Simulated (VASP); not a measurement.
# Tl (I4/mmm) in VASP: notebook

Runs on Tl. Level: LDA. Tasks: electric field gradients.

Everything below comes from runs of VASP 6.6.1. Logs are shortened: lines on timing, memory, paths and dates and some standing lists are left out, and cuts for length are marked.

**1. The cell of the first run**

The structure is tetragonal, space group I4/mmm (No. 139). The conventional cell has a = 3.804 Å, b = 3.804 Å, c = 3.882 Å, α = 90.00°, β = 90.00°, γ = 90.00°. Within 4.4 Å of Tl (site symmetry 4/mmm) lie 14 Tl at 3.32 to 3.88 Å.

**2. Electric field gradients, LDA (equal xx and yy strain of -2 %)**

The input, INCAR:

```
ALGO = Normal
EDIFF = 1E-8
ENCUT = 400
GGA_COMPAT = False
ISIF = 2
ISMEAR = -1
LASPH = True
LCHARG = False
LEFG = True
LREAL = False
LWAVE = False
NBANDS = 12
NELM = 120
PREC = Accurate
SIGMA = 0.05
```

The input, KPOINTS:

```
k-points
0
Gamma
  13 13 13
```

The input, POSCAR:

```
Tl
1.0
   -1.9021800000      1.9021800000      1.9410000000
    1.9021800000     -1.9021800000      1.9410000000
    1.9021800000      1.9021800000     -1.9410000000
Tl
1
Direct
    0.0000000000      0.0000000000      0.0000000000
```

Potentials or basis: VASP PAW LDA potentials, release 64 (Tl_d).

Run with:

```console
> cat potpaw_LDA.64/Tl_d/POTCAR > POTCAR
> mpirun -np 1 vasp_std > vasp.out
```

OUTCAR:

```text
EDIFF = 1E-8
   ENCUT = 400
   ISIF = 2
   ISMEAR = -1
   LASPH = True
   LREAL = False
   NELM = 120
   PREC = Accurate

 ion  position               nearest neighbor table
   1  0.000  0.000  0.000-

  LATTYP: Found a body centered tetragonal cell.
 ALAT       =     3.8043600000
 C/A-ratio  =     1.0204081633

  Lattice vectors:

 A1 = (  -1.9021800000,   1.9021800000,   1.9410000000)
 A2 = (   1.9021800000,  -1.9021800000,   1.9410000000)
 A3 = (   1.9021800000,   1.9021800000,  -1.9410000000)

Analysis of symmetry for initial positions (statically):
=====================================================================
 Subroutine PRICEL returns:
 Original cell was already a primitive cell.

 Routine SETGRP: Setting up the symmetry group for a
 body centered tetragonal supercell.

 Subroutine GETGRP returns: Found 16 space group operations
 (whereof 16 operations were pure point group operations)
 out of a pool of 16 trial point group operations.

The static configuration has the point symmetry D_4h.

Analysis of symmetry for dynamics (positions and initial velocities):
=====================================================================
 Subroutine PRICEL returns:
 Original cell was already a primitive cell.

 Routine SETGRP: Setting up the symmetry group for a
 body centered tetragonal supercell.

 Subroutine GETGRP returns: Found 16 space group operations
 (whereof 16 operations were pure point group operations)
 out of a pool of 16 trial point group operations.

The dynamic configuration has the point symmetry D_4h.

 Subroutine INISYM returns: Found 16 space group operations
 (whereof 16 operations are pure point group operations),
 and found     1 'primitive' translations

----------------------------------------------------------------------------------------

                                     Primitive cell

  volume of cell :      28.0924

  direct lattice vectors                    reciprocal lattice vectors
    -1.902180000  1.902180000  1.941000000     0.000000000  0.262856302  0.257599176
     1.902180000 -1.902180000  1.941000000     0.262856302  0.000000000  0.257599176
     1.902180000  1.902180000 -1.941000000     0.262856302  0.262856302  0.000000000

  length of vectors
     3.317236577  3.317236577  3.317236577     0.368036371  0.368036371  0.371734947

  position of ions in fractional coordinates (direct lattice)
     0.000000000  0.000000000  0.000000000

  ion indices of the primitive-cell ions
   primitive index   ion index
                 1           1

----------------------------------------------------------------------------------------

 KPOINTS: k-points

Automatic generation of k-mesh.
 Grid dimensions read from file:
 generate k-points for:   13   13   13

 Generating k-lattice:

  Cartesian coordinates                     Fractional coordinates (reciprocal lattice)
     0.000000000  0.020219716  0.019815321     0.076923077  0.000000000  0.000000000
     0.020219716  0.000000000  0.019815321     0.000000000  0.076923077  0.000000000
     0.020219716  0.020219716  0.000000000     0.000000000  0.000000000  0.076923077

  Length of vectors
     0.028310490  0.028310490  0.028594996

  Shift w.r.t. Gamma in fractional coordinates (k-lattice)
     0.000000000  0.000000000  0.000000000

 Subroutine IBZKPT returns following result:
 ===========================================

 Found    196 irreducible k-points:

 Following reciprocal coordinates:
            Coordinates               Weight
  0.000000  0.000000  0.000000      1.000000
  0.076923  0.000000  0.000000      8.000000
  0.153846  0.000000  0.000000      8.000000
  0.230769  0.000000 -0.000000      8.000000
  0.307692  0.000000  0.000000      8.000000
  0.384615 -0.000000  0.000000      8.000000
[... 16 lines left out ...]
  0.384615  0.153846  0.000000     16.000000
  0.461538  0.153846  0.000000     16.000000
 [... further k-points ...]
   k-points           NKPTS =    196   k-points in BZ     NKDIM =    196   number of bands    NBANDS=     12
   number of dos      NEDOS =    301   number of ions     NIONS =      1
   total plane-waves  NPLWV =  13824
   dimension x,y,z NGX =    24 NGY =   24 NGZ =   24
   dimension x,y,z NGXF=    48 NGYF=   48 NGZF=   48
   ions per type =               1
   NGX,Y,Z   is equivalent  to a cutoff of  12.03, 12.03, 12.03 a.u.
   NGXF,Y,Z  is equivalent  to a cutoff of  24.06, 24.06, 24.06 a.u.
 SYSTEM =  unknown system
   PREC   = accura    normal or accurate (medium, high low for compatibility)
   ISTART =      0    job   : 0-new  1-cont  2-samecut
   ICHARG =      2    charge: 1-file 2-atom 10-const
   ISPIN  =      1    spin polarized calculation?
   LNONCOLLINEAR =      F non collinear calculations
   LSORBIT =      F    spin-orbit coupling
   LASPH  =      T    aspherical Exc in radial PAW
   ENCUT  =  400.0 eV  29.40 Ry    5.42 a.u.   5.41  5.41  5.41*2*pi/ulx,y,z
   NELM   =    120;   NELMIN=  2; NELMDL= -5     # of ELM steps
   EDIFF  = 0.1E-07   stopping-criterion for ELM
   LREAL  =      F    real-space projection
   EDIFFG = 0.1E-06   stopping-criterion for IOM
   NSW    =      0    number of steps for IOM
   IBRION =     -1    ionic relax: 0-MD 1-quasi-New 2-CG
   NFREE  =      0    steps in history (QN), initial steepest desc. (CG)
   ISIF   =      2    stress and relaxation
   ISYM   =      2    0-nonsym 1-usesym 2-fastsym
   POTIM  = 0.5000    time-step for ionic-motion
   TEBEG  =    0.0;   TEEND  =   0.0 temperature during run
   PSTRESS=    0.0 pullay stress
   NELECT =      13.0000    total number of electrons
   NUPDOWN=      -1.0000    fix difference up-down
   EMIN   =  10.00;   EMAX   =-10.00  energy-range for DOS
   EFERMI =   0.00;   METHOD = LEGACY
   ISMEAR =    -1;   SIGMA  =   0.05  broadening in eV -4-tet -1-fermi 0-gaus
   EFERMI_NEDOS =   21; number of points for ismear=-14 and -15
   IALGO  =     38    algorithm
   IMIX   =      4    mixing-type and parameters
     AMIX     =   0.40;   BMIX     =  1.00
     AMIX_MAG =   1.60;   BMIX_MAG =  1.00
  volume/ion in A,a.u.               =      28.09       189.58
  Fermi-wavevector in a.u.,A,eV,Ry     =   1.266270  2.392904 21.816127  1.603440
  Thomas-Fermi vector in A             =   2.399480
   LORBIT       =      0    0 simple, 1 ext, 2 COOP (PROOUT), +10 PAW based schemes
   GGA     = CA    functional components
   LHFCALC =     F    Hartree Fock is set to
   AEXX    =    0.0000 exact exchange contribution
   IVDW    =     0    specifies the selected vdW correction
   LEPSILON=     F    determine dielectric tensor
   LRPA    =     F    only Hartree local field effects (RPA)
 non-spin polarized calculation
  energy-cutoff  :      400.00
  volume of cell :       28.09
 maximum number of plane-waves:       531
 NGX is ok and might be reduce to    24

 number of electron      13.0000005 magnetization

 Free energy of the ion-electron system (eV)
  ---------------------------------------------------
  ext. energy  EPLUGINS =         0.00000000
  ---------------------------------------------------
  free energy    TOTEN  =        -2.92809042 eV

  energy without entropy =       -2.92337867  energy(sigma->0) =       -2.92573454

 E-fermi :   6.4336     XC(G=0): -10.5948

 val. band max:        6.4227372648   @ k =   0.2308   0.2308   0.2308
 cond. band min:       6.4507351083   @ k =  -0.1538  -0.3846   0.1538
 fundamental gap:      0.0279978435
 Fermi energy:         6.4335850936

 k-point     1 :       0.0000    0.0000    0.0000
  band No.  band energies     occupation
      1      -5.1820      2.00000
      2      -5.1820      2.00000
      3      -5.1545      2.00000
      4      -4.7297      2.00000
      5      -4.7025      2.00000
      6      -3.7080      2.00000
      7      17.3186      0.00000
      8      17.4743      0.00000
      9      17.4743      0.00000
     10      18.7145      0.00000
     11      18.9876      0.00000
     12      18.9876      0.00000

 k-point     2 :       0.0769    0.0000    0.0000
  band No.  band energies     occupation
      1      -5.1825      2.00000
      2      -5.1739      2.00000
      3      -5.1256      2.00000
      4      -4.7393      2.00000
      5      -4.7061      2.00000
      6      -3.5719      2.00000
      7      15.9516      0.00000
      8      16.9799      0.00000
      9      17.1183      0.00000
     10      18.4405      0.00000
     11      18.8228      0.00000
     12      18.8889      0.00000
[... 316 lines left out ...]
 k-point    24 :       0.4615    0.1538    0.0000
  band No.  band energies     occupation
      1      -5.3335      2.00000
      2      -5.2170      2.00000
      3      -4.7785      2.00000
      4      -4.7447      2.00000
      5      -4.5183      2.00000
      6       1.4038      2.00000
      7       4.4822      2.00000
      8       9.9789      0.00000
      9      13.1892      0.00000
     10      18.2219      0.00000
     11      20.7822      0.00000
     12      21.1956      0.00000

 [... further k-points ...]
[... 5 lines left out ...]
  --------------------------------------------------------------------------------------
  -------------------------------------------------------------------------------------
  Total       -0.2273091     -0.2273091     -0.1568965      0.0000000      0.0000000      0.0000000
  in kB      -12.9639901    -12.9639901     -8.9481862      0.0000000      0.0000000      0.0000000
  external PRESSURE =     -11.6253888 kB  Pullay stress =       0.0000000 kB

 VOLUME and BASIS-vectors are now :
 -----------------------------------------------------------------------------
  energy-cutoff  :      400.00
  volume of cell :       28.09
      direct lattice vectors                 reciprocal lattice vectors
    -1.902180000  1.902180000  1.941000000     0.000000000  0.262856302  0.257599176
     1.902180000 -1.902180000  1.941000000     0.262856302  0.000000000  0.257599176
     1.902180000  1.902180000 -1.941000000     0.262856302  0.262856302  0.000000000

 POSITION                                       TOTAL-FORCE (eV/Angst)
 -----------------------------------------------------------------------------------
      0.00000      0.00000      0.00000        -0.000000      0.000000      0.000000
 -----------------------------------------------------------------------------------
    total drift:                                0.000000      0.000000      0.000000

  FREE ENERGIE OF THE ION-ELECTRON SYSTEM (eV)
  ---------------------------------------------------
  free  energy   TOTEN  =        -2.9280904162 eV

  energy  without entropy=       -2.9233786676  energy(sigma->0) =       -2.92573454

 Electric field gradients (V/A^2)
---------------------------------------------------------------------
 ion       V_xx      V_yy      V_zz      V_xy      V_xz      V_yz
---------------------------------------------------------------------
   1       0.390     0.390    -0.780    -0.001    -0.001    -0.001
---------------------------------------------------------------------

 Electric field gradients after diagonalization (V/A^2)
 (convention: |V_zz| > |V_xx| > |V_yy|)
----------------------------------------------------------------------
 ion       V_xx      V_yy      V_zz     asymmetry (V_yy - V_xx)/ V_zz
----------------------------------------------------------------------
   1       0.391     0.389    -0.780       0.002
----------------------------------------------------------------------

           NMR quadrupolar parameters

 Cq : quadrupolar parameter    Cq=e*Q*V_zz/h
 eta: asymmetry parameters     (V_yy - V_xx)/ V_zz
 Q  : nuclear electric quadrupole moment in mb (millibarn)
----------------------------------------------------------------------
 ion       Cq(MHz)       eta       Q (mb)
----------------------------------------------------------------------
   1      -0.002       0.002       1.000
----------------------------------------------------------------------
```

It took 18 s on 1 thread of Intel Xeon (Emerald Rapids), shared host; peak memory 0.16 GiB.

What came out:

```
Free energy                             : -2.9281 eV
Pressure                                : -1.2 GPa
Band gap on the k mesh                  : zero (an odd number of electrons rules out a gap without spin polarisation)
Largest electric field gradient by atom : Tl -0.8 V/Å²
```

Electric field gradients, principal values (V/Å²):
| atom | least | middle | greatest (by size) |
| --- | --- | --- | --- |
| 1 Tl | 0.389 | 0.391 | -0.780 |

Caveat: the cell differs from its parent crystal (equal xx and yy strain of -2 %); without QUAD_EFG the Cq values of the log hold for a quadrupole moment of 1 mb, not for the nuclei; spin-orbit coupling is left out, which moves the levels of the heavy elements.

**3. Electric field gradients, LDA (zz strain of +1 %)**

The input, INCAR:

```
SYSTEM = Tl
ALGO = Normal
EDIFF = 1E-8
ENCUT = 400
GGA = CA
GGA_COMPAT = .FALSE.
ISIF = 2
ISMEAR = -1
LASPH = .TRUE.
LCHARG = .FALSE.
LEFG = .TRUE.
LREAL = .FALSE.
LWAVE = .FALSE.
NBANDS = 12
NELM = 120
PREC = Accurate
SIGMA = 0.05
```

The input, KPOINTS:

```
k-points
0
G
  13 13 13
  0 0 0
```

The input, POSCAR:

```
Tl
1.0
   -1.9410000000      1.9410000000      1.9604100000
    1.9410000000     -1.9410000000      1.9604100000
    1.9410000000      1.9410000000     -1.9604100000
Tl
1
Direct
    0.0000000000      0.0000000000      0.0000000000
```

Potentials or basis: VASP PAW LDA potentials, release 64 (Tl_d).

Run with:

```console
> cat potpaw_LDA.64/Tl_d/POTCAR > POTCAR
> mpirun -np 1 vasp_std > vasp.out
```

OUTCAR:

```text
SYSTEM = Tl
   EDIFF = 1E-8
   ENCUT = 400
   GGA = CA
   ISIF = 2
   ISMEAR = -1
   LASPH = .TRUE.
   LREAL = .FALSE.
   NELM = 120
   PREC = Accurate

 ion  position               nearest neighbor table
   1  0.000  0.000  0.000-

  LATTYP: Found a body centered tetragonal cell.
 ALAT       =     3.8820000000
 C/A-ratio  =     1.0100000000

  Lattice vectors:

 A1 = (  -1.9410000000,   1.9410000000,   1.9604100000)
 A2 = (   1.9410000000,  -1.9410000000,   1.9604100000)
 A3 = (   1.9410000000,   1.9410000000,  -1.9604100000)

Analysis of symmetry for initial positions (statically):
[... 563 lines left out ...]
    total drift:                                0.000000      0.000000      0.000000

  FREE ENERGIE OF THE ION-ELECTRON SYSTEM (eV)
  ---------------------------------------------------
  free  energy   TOTEN  =        -2.9106268783 eV

  energy  without entropy=       -2.9050353050  energy(sigma->0) =       -2.90783109

 Electric field gradients (V/A^2)
---------------------------------------------------------------------
 ion       V_xx      V_yy      V_zz      V_xy      V_xz      V_yz
---------------------------------------------------------------------
   1       0.010     0.010    -0.021    -0.001    -0.001    -0.001
---------------------------------------------------------------------

 Electric field gradients after diagonalization (V/A^2)
 (convention: |V_zz| > |V_xx| > |V_yy|)
----------------------------------------------------------------------
 ion       V_xx      V_yy      V_zz     asymmetry (V_yy - V_xx)/ V_zz
----------------------------------------------------------------------
   1       0.012     0.009    -0.021       0.120
----------------------------------------------------------------------

           NMR quadrupolar parameters

 Cq : quadrupolar parameter    Cq=e*Q*V_zz/h
 eta: asymmetry parameters     (V_yy - V_xx)/ V_zz
 Q  : nuclear electric quadrupole moment in mb (millibarn)
----------------------------------------------------------------------
 ion       Cq(MHz)       eta       Q (mb)
----------------------------------------------------------------------
   1      -0.000       0.120       1.000
----------------------------------------------------------------------
```

stdout:

```text
POSCAR found type information on POSCAR Tl
 POSCAR found :  1 types and       1 ions
 scaLAPACK will be used
 LDA part: xc-table for (Slater(with rela. corr.)+CA(PZ))
 , standard interpolation
 POSCAR, INCAR and KPOINTS ok, starting setup
 FFT: planning ... GRIDC
 FFT: planning ... GRID_SOFT
 FFT: planning ... GRID
 WAVECAR not read
 entering main loop
ion   1
```

Run time: 15 s. Hardware: 1 thread of Intel Xeon 8481C, shared host; peak memory 0.16 GiB.

What came out:

| Item | Value |
| --- | --- |
| Free energy | -2.9106 eV |
| Pressure | -2.8 GPa |
| Band gap on the k mesh | zero (an odd number of electrons rules out a gap without spin polarisation) |
| Largest electric field gradient by atom | under 0.05 V/Å² on every atom |

Stress tensor (GPa, compression positive):
```
-2.82  0.00  0.00
 0.00 -2.82  0.00
 0.00  0.00 -2.63
```

Levels at points of the mesh, in eV from the Fermi level:
```csv
k point,band 3,band 4,band 5,band 6,band 7,band 8,band 9,band 10
"(0.00, 0.00, 0.00)",-11.53,-11.14,-11.12,-9.80,10.40,10.48,10.48,12.24
```

Caveat: the cell differs from its parent crystal (zz strain of +1 %); spin-orbit coupling is left out, which moves the levels of the heavy elements.

(Continued in part 2 of 2.)

The gap in the log of VASP goes by the Fermi energy; the results here count the filled bands.